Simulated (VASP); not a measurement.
# VN2: single point with PBEsol

Crystal: VN2.

```xyz
6
Lattice="-2.1904 2.1904 2.3225 2.1904 -2.1904 2.3225 2.1904 2.1904 -2.3225" Properties=species:S:1:pos:R:3 pbc="T T T"
V     0.0000    0.0000    1.1613
V     0.0000    0.0000    3.4838
N     2.6909    0.5005    0.0000
N     1.6898    0.5005    2.3225
N    -0.5005    1.6898    2.3225
N     0.5005    1.6898    0.0000
```

This cell differs from its parent crystal: ratio of the length along z to the lengths across it x 0.92, volume and fractional coordinates fixed.

```json
{
  "Program": "VASP 6.6.1",
  "Task": "single point",
  "Functional": "PBEsol",
  "Potentials or basis": "VASP PAW PBE potentials, release 64 (V_sv, N)",
  "Cutoff": "520 eV",
  "k mesh": "18 × 18 × 18",
  "Occupations": "gaussian, width 0.15 eV",
  "Spin": "no spin polarisation",
  "Dipole correction": "no",
  "Further INCAR settings": "ALGO = Normal; EDIFF = 1e-06; NBANDS = 32"
}
```

| Quantity | Value |
| --- | --- |
| Pressure | -0.9 GPa |
| Largest force | 0.242 eV/Å |
| Band gap on the k mesh | zero (bands 23 and 24 overlap by 0.33 eV) |

Forces in eV/Å, atoms in the order of the input:
```
V    0.000  0.000  0.000
V    0.000  0.000  0.000
N   -0.171 -0.171  0.000
N    0.171 -0.171  0.000
N    0.171  0.171  0.000
N   -0.171  0.171  0.000
```

Stress tensor (GPa, compression positive):
```
-19.68   0.00   0.00
  0.00 -19.68   0.00
  0.00   0.00  36.65
```

Levels at points of the mesh, in eV from the Fermi level:
| k point | band 19 | band 20 | band 21 | band 22 | band 23 | band 24 | band 25 | band 26 | band 27 | band 28 |
| --- | --- | --- | --- | --- | --- | --- | --- | --- | --- | --- |
| (0.00, 0.00, 0.00) | -3.20 | -2.80 | -2.57 | -2.57 | -2.48 | 0.86 | 1.46 | 1.46 | 1.90 | 2.09 |
| (0.50, 0.00, 0.00) | -3.50 | -3.50 | -2.96 | -2.96 | 0.19 | 0.19 | 0.83 | 0.83 | 1.50 | 1.50 |
| (0.50, 0.50, 0.00) | -4.98 | -3.38 | -2.93 | -2.74 | -1.60 | -0.13 | 1.21 | 1.39 | 2.00 | 2.33 |
| (0.50, 0.50, 0.50) | -4.19 | -1.44 | -1.44 | -1.02 | -0.58 | 0.14 | 0.36 | 0.80 | 1.82 | 1.82 |

Run time: 11 min on 1 thread of Intel Xeon 8259CL (shared host), peak memory 0.59 GiB.

Caveat: the stress differs along the axes, from -20 to 37 GPa; the PAW data sets were made with another functional, which shifts forces and pressure a little; the run has no spin polarisation.
